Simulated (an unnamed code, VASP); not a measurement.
**One calculation of Ru, two programs**

```xyz
2
Lattice="2.7058 0.0000 0.0000 -1.3529 2.3433 0.0000 0.0000 0.0000 4.4960" Properties=species:S:1:pos:R:3 pbc="T T T"
Ru    0.0000    1.5622    1.1240
Ru    1.3529    0.7811    3.3720
```

Change from the starting cell: strain +0.0500 x Voigt [0, 0, 1, 0, 0, 0], atoms carried along.

Alike in both runs: task single point; functional PBEsol; k mesh 24 × 24 × 12; occupations gaussian, width 0.15 eV; no spin polarisation.

|  | VASP | unnamed code |
| --- | --- | --- |
| version | VASP 6.6.1 | unnamed code |
| potentials or method | VASP PAW PBE potentials, release 64 (Ru_pv) | scalar-relativistic, plane waves, PAW |
| plane-wave cutoff (eV) | 520 | 420 |
| valence electrons in the cell | 28 | 32 |

```csv
,VASP,unnamed code,unnamed code less VASP
gap on the k mesh at the Fermi level (eV),none,none,-
pressure (GPa),-19.7,-19.6,+0.13
"traceless stress, the component that is largest in VASP (GPa)",-14.06,-14.08,-0.016
```

VASP's potentials were made for PBE, not for PBEsol. A gap of «none» marks a metal or a gap that the smearing closes. VASP's potentials hold 28 valence electrons a cell and the unnamed code's 32, so a difference there can come from the potentials and not from the codes.

Time and hardware:

- unnamed code: 19 s of wall time on 1 thread of an Intel Xeon at 2.5 GHz (Skylake/Cascade Lake), started by `dft run input.yaml --threads 1 --pin off --max-ram 2560MiB --backend cpu --events-out ev --progress --plain --runs-dir out`.

Each time is that of a single run on a host shared with other jobs, which can slow it. A time includes anything else that the run computed. The unnamed code was a development build. These times show the scale of the cost.
